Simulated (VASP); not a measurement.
Crystal: SnSe2.

```
CELL_PARAMETERS angstrom
3.82515 0.00000 0.00000
-1.91257 3.31268 0.00000
0.00000 0.00000 6.22708
ATOMIC_POSITIONS crystal
Sn 0.00000 0.00000 0.00000
Se 0.33333 0.66667 0.25308
Se 0.66667 0.33333 0.74692
```

Base run:

| Quantity | Value |
| --- | --- |
| Program | VASP 6.6.1 |
| Functional | PBE |
| Potentials or basis | VASP PAW PBE potentials, release 64 (Sn_d, Se) |
| Cutoff | 500 eV |
| k mesh | 6 × 6 × 4, shifted |
| Occupations | gaussian, width 0.01 eV |
| Spin | no spin polarisation |

Its results: band gap on the k mesh 0.69 eV (least direct gap 1.27 eV); pressure 3.0 GPa; largest force 0.258 eV/Å.

The run is repeated on the same cell with these changes: k mesh from 6 × 6 × 4, shifted to 6 × 6 × 2, through Γ. What comes out?

Band gap on the k mesh 0.79 eV (least direct gap 1.12 eV); pressure 3.0 GPa; largest force 0.263 eV/Å.

Caveats: some runs use coarse meshes; semilocal functionals underestimate gaps, and a narrow one can read as zero; spin-orbit coupling is left out, which moves the levels of the heavy elements; this functional lacks dispersion, which binds layers or chains, so the pressure and a relaxed spacing across them are unreliable; the cell stands under pressure (at least some runs); a shifted mesh leaves out Γ, where band edges can lie (at least some runs).

A k mesh can miss the band edges.

Time and hardware: of two timed runs behind this (PBE single point; inputs of 3 atoms), the shorter took 24 s of wall time and the longer 30 s, on one MPI rank of AMD EPYC (Zen 3) or Intel Xeon 8481C. Launch command: `mpirun -np 1 vasp_std > vasp.out`. The hosts were shared with other jobs.
